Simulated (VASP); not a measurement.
# Mg2As (P1) in VASP: single point with PBE

Aim: the single point of Mg2As with PBE.

Program: VASP 6.6.1. These are calculated values, not measurements. Logs are shortened: lines on timing, memory, paths and dates and some standing lists are left out, and cuts for length are marked.

## 1. The cell of the first run

The typed cell holds 6 atoms: a = 6.856 Å, b = 6.856 Å, c = 6.856 Å, α = 147.52°, β = 131.70°, γ = 59.41°.

## 2. Single point, PBE (atoms moved at random)

Input file INCAR:

```
SYSTEM = Mg2As
ALGO = Fast ; EDIFF = 1E-6
ENCUT = 520 ; GGA = PE
ISIF = 2 ; ISMEAR = -1
LASPH = .TRUE. ; LCHARG = .FALSE.
LREAL = .FALSE. ; LWAVE = .FALSE.
NBANDS = 18 ; NELM = 100
PREC = Accurate ; SIGMA = 0.05
```

Input file KPOINTS:

```
k-points
0
G
  8 8 8
  0 0 0
```

Input file POSCAR:

```
Mg2As
1.0
   -1.9172630000      2.8046120000      5.9547240000
    1.9172630000     -2.8046120000      5.9547240000
    1.9172630000      2.8046120000     -5.9547240000
As Mg
2 4
Direct
    0.3559500000      0.8416910000      0.5012160000
    0.6507600000      0.1545440000      0.5098410000
    0.1906870000      0.1849840000     -0.0198520000
    0.2563090000      0.5080360000      0.7594910000
    0.7428400000      0.4824430000      0.2223660000
    0.8024520000      0.8074730000      0.0092860000
```

Potentials or basis: VASP PAW PBE potentials, release 64 (As, Mg).

Run with:

```bash
$ cat potpaw_PBE.64/As/POTCAR potpaw_PBE.64/Mg/POTCAR > POTCAR
$ mpirun -np 1 vasp_std > vasp.out
```

OUTCAR:

```text
SYSTEM = Mg2As
   EDIFF = 1E-6
   ENCUT = 520
   GGA = PE
   ISIF = 2
   ISMEAR = -1
   LASPH = .TRUE.
   LREAL = .FALSE.
   NELM = 100
   PREC = Accurate

 ion  position               nearest neighbor table
   1  0.356  0.842  0.501-   3 2.61   3 2.64   6 2.83   6 2.89   5 2.92   4 2.98   5 2.99   4 3.04

   2  0.651  0.155  0.510-   6 2.64   6 2.64   3 2.81   5 2.85   3 2.92   4 2.93   4 2.94   5 2.98

   3  0.191  0.185  0.980-   1 2.61   1 2.64   2 2.81   2 2.92   4 3.31   5 3.32   5 3.35   4 3.39
                             6 3.53   6 3.61   6 3.61
   4  0.256  0.508  0.759-   5 2.74   5 2.88   2 2.93   2 2.94   1 2.98   1 3.04   3 3.31   6 3.38
                             6 3.39   3 3.39
   5  0.743  0.482  0.222-   4 2.74   2 2.85   4 2.88   1 2.92   2 2.98   1 2.99   3 3.32   6 3.34
                             3 3.35   6 3.46
   6  0.802  0.807  0.009-   2 2.64   2 2.64   1 2.83   1 2.89   5 3.34   4 3.38   4 3.39   5 3.46
                             3 3.53   3 3.61   3 3.61

  LATTYP: Found a body centered orthorhombic cell.
 ALAT       =     3.8345260000
 B/A-ratio  =     1.4628206980
 C/A-ratio  =     3.1058461985

  Lattice vectors:

 A1 = (  -1.9172630000,   2.8046120000,   5.9547240000)
 A2 = (   1.9172630000,  -2.8046120000,   5.9547240000)
 A3 = (   1.9172630000,   2.8046120000,  -5.9547240000)

Analysis of symmetry for initial positions (statically):
=====================================================================
 Subroutine PRICEL returns:
 Original cell was already a primitive cell.

 Routine SETGRP: Setting up the symmetry group for a
 body centered orthorhombic supercell.

 Subroutine GETGRP returns: Found  1 space group operations
 (whereof  1 operations were pure point group operations)
 out of a pool of  8 trial point group operations.

The static configuration has the point symmetry C_1 .

Analysis of symmetry for dynamics (positions and initial velocities):
=====================================================================
 Subroutine PRICEL returns:
 Original cell was already a primitive cell.

 Routine SETGRP: Setting up the symmetry group for a
 body centered orthorhombic supercell.

 Subroutine GETGRP returns: Found  1 space group operations
 (whereof  1 operations were pure point group operations)
 out of a pool of  8 trial point group operations.

The dynamic configuration has the point symmetry C_1 .

[... 109 lines left out ...]
   NSW    =      0    number of steps for IOM
   IBRION =     -1    ionic relax: 0-MD 1-quasi-New 2-CG
   NFREE  =      0    steps in history (QN), initial steepest desc. (CG)
   ISIF   =      2    stress and relaxation
   ISYM   =      2    0-nonsym 1-usesym 2-fastsym
   POTIM  = 0.5000    time-step for ionic-motion
   TEBEG  =    0.0;   TEEND  =   0.0 temperature during run
   PSTRESS=    0.0 pullay stress
   NELECT =      18.0000    total number of electrons
   NUPDOWN=      -1.0000    fix difference up-down
   EMIN   =  10.00;   EMAX   =-10.00  energy-range for DOS
   EFERMI =   0.00;   METHOD = LEGACY
   ISMEAR =    -1;   SIGMA  =   0.05  broadening in eV -4-tet -1-fermi 0-gaus
   EFERMI_NEDOS =   21; number of points for ismear=-14 and -15
   IALGO  =     68    algorithm
   IMIX   =      4    mixing-type and parameters
     AMIX     =   0.40;   BMIX     =  1.00
     AMIX_MAG =   1.60;   BMIX_MAG =  1.00
  volume/ion in A,a.u.               =      21.35       144.05
  Fermi-wavevector in a.u.,A,eV,Ry     =   0.851152  1.608443  9.856866  0.724459
  Thomas-Fermi vector in A             =   1.967240
   LORBIT       =      0    0 simple, 1 ext, 2 COOP (PROOUT), +10 PAW based schemes
   GGA     = PE    functional components
   LHFCALC =     F    Hartree Fock is set to
   AEXX    =    0.0000 exact exchange contribution
   IVDW    =     0    specifies the selected vdW correction
   LEPSILON=     F    determine dielectric tensor
   LRPA    =     F    only Hartree local field effects (RPA)
 non-spin polarized calculation
 RMM-DIIS sequential band-by-band and
  energy-cutoff  :      520.00
  volume of cell :      128.08
 maximum number of plane-waves:      3475
 NGX is ok and might be reduce to    54
   NGX = 25   NGY = 25   NGZ = 25

 number of electron      18.0000000 magnetization

 Free energy of the ion-electron system (eV)
  ---------------------------------------------------
  ext. energy  EPLUGINS =         0.00000000
  ---------------------------------------------------
  free energy    TOTEN  =       -17.45859528 eV

  energy without entropy =      -17.45013727  energy(sigma->0) =      -17.45436628

 E-fermi :   3.5184     XC(G=0):  -9.0876

 val. band max:        3.5165795238   @ k =   0.2500  -0.3750   0.3750
 cond. band min:       3.5378292467   @ k =  -0.2500  -0.2500   0.2500
 fundamental gap:      0.0212497228
 Fermi energy:         3.5184121401

 k-point     1 :       0.0000    0.0000    0.0000
  band No.  band energies     occupation
      1      -7.9556      2.00000
      2      -6.5566      2.00000
      3      -1.2027      2.00000
      4      -0.0895      2.00000
      5       0.4980      2.00000
      6       0.7192      2.00000
[... 481 lines left out ...]
      5       0.6647      2.00000
      6       1.8210      2.00000
[... 10 lines left out ...]
     17       8.9637      0.00000
     18       9.5673      0.00000

 [... further k-points ...]

------------------------ aborting loop because EDIFF is reached ----------------------------------------

  FORCE on cell =-STRESS in cart. coord.  units (eV):
  Direction    XX          YY          ZZ          XY          YZ          ZX
  --------------------------------------------------------------------------------------
  -------------------------------------------------------------------------------------
  Total        0.6073907      0.2547562     -0.3832491     -0.1328937     -0.0272256     -0.0751378
  in kB        7.5980582      3.1868328     -4.7941943     -1.6624130     -0.3405749     -0.9399245
  external PRESSURE =       1.9968989 kB  Pullay stress =       0.0000000 kB

 VOLUME and BASIS-vectors are now :
 -----------------------------------------------------------------------------
  energy-cutoff  :      520.00
  volume of cell :      128.08
      direct lattice vectors                 reciprocal lattice vectors
    -1.917263000  2.804612000  5.954724000     0.000000000  0.178277780  0.083966948
     1.917263000 -2.804612000  5.954724000     0.260788426  0.000000000  0.083966948
     1.917263000  2.804612000 -5.954724000     0.260788426  0.178277780  0.000000000

 POSITION                                       TOTAL-FORCE (eV/Angst)
 -----------------------------------------------------------------------------------
      1.89226      0.04340      4.14702        -0.056189     -0.119033      0.646970
      0.02612      2.82160      1.75940        -0.083067     -0.087310     -0.506639
      1.86827      2.76493     -3.59949         0.113936      0.090767     -0.221602
      1.93877      1.42408      0.02890         0.015469     -0.099710     -0.065772
     -0.07292      1.35396      5.97209         0.053303      0.195324     -0.099329
      0.02743      0.01196      9.53136        -0.043452      0.019962      0.246371
 -----------------------------------------------------------------------------------
    total drift:                                0.000026      0.000014     -0.000020

  FREE ENERGIE OF THE ION-ELECTRON SYSTEM (eV)
  ---------------------------------------------------
  free  energy   TOTEN  =       -17.4585952836 eV

  energy  without entropy=      -17.4501372689  energy(sigma->0) =      -17.45436628
```

It took 19 min on 1 thread of Intel Xeon Platinum 8488C (Sapphire Rapids), shared host; peak memory 0.81 GiB.

What came out:

```yaml
Free_energy: -17.4586 eV
Pressure: 0.2 GPa
Largest_force: 0.660 eV/Å
Band_gap_on_the_k_mesh: zero (bands 9 and 10 overlap by 0.55 eV)
```

Forces in eV/Å, atoms in the order of the input:
```
As  -0.056 -0.119  0.647
As  -0.083 -0.087 -0.507
Mg   0.114  0.091 -0.222
Mg   0.015 -0.100 -0.066
Mg   0.053  0.195 -0.099
Mg  -0.043  0.020  0.246
```

Stress tensor (GPa, compression positive):
```
 0.76 -0.17 -0.09
-0.17  0.32 -0.03
-0.09 -0.03 -0.48
```

Caveat: the cell differs from its parent crystal (atoms moved at random).
